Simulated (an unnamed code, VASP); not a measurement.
## One calculation of Ti4HBr, two programs

```
Ti H Br
1.0
     4.81648    0.00000    0.00000
     0.00000    4.81648    0.00000
     0.00000    0.00000    4.81648
Ti H Br
4 1 1
Direct
  0.20877 0.20877 0.20877
  0.20877 0.79123 0.79123
  0.79123 0.79123 0.20877
  0.79123 0.20877 0.79123
  0.00000 0.00000 0.00000
  0.50000 0.50000 0.50000
```

Change from the starting cell: species swapped into the H4BrN type (P-43m, No. 215).

Alike in both runs: functional PBE; k mesh 4 × 4 × 4; occupations gaussian, width 0.1 eV; collinear spin.

The unnamed code relaxed the structure, and its values are those at the end. VASP's run is a single point on that final structure, the one shown.

|  | VASP | unnamed code |
| --- | --- | --- |
| version | VASP 6.6.1 | unnamed code |
| potentials or method | VASP PAW PBE potentials, release 64 (Ti_sv, H, Br) | scalar-relativistic, plane waves, PAW |
| plane-wave cutoff (eV) | 520 | 420 |
| valence electrons in the cell | 56 | 56 |

The unnamed code gave:

- gap on the k mesh at the Fermi level (eV): none
- pressure (GPa): 0.2
- rms of the force components (eV/Å): 0.005
- net moment per atom (μB): 0.00

Problem. What did VASP give for the same quantities?

Solution. gap on the k mesh at the Fermi level (eV): none; pressure (GPa): 0.2; rms of the force components (eV/Å): 0.006; net moment per atom (μB): 0.00.

A gap of «none» marks a metal or a gap that the smearing closes. With one functional, cell and mesh, what is left measures potentials, basis and numerics. The unnamed code's warnings: seeded moment not kept.

How long it took:

|  | unnamed code | VASP |
| --- | --- | --- |
| wall time | 48 s | not given |
| run on | 1 thread | 1 core |
| processor | Intel Xeon 6975P-C (Granite Rapids) | virtual AMD Turin |
| launch command | `dft run input.yaml --threads 1 --pin off --max-ram 2560MiB --backend cpu --events-out ev --progress --plain --runs-dir out` | `mpirun -np 1 vasp_std > vasp.out` |

Each time is that of a single run on a shared host, so it is rough. The unnamed code's time covers its whole relaxation, of 9 steps. The unnamed code was a development build.
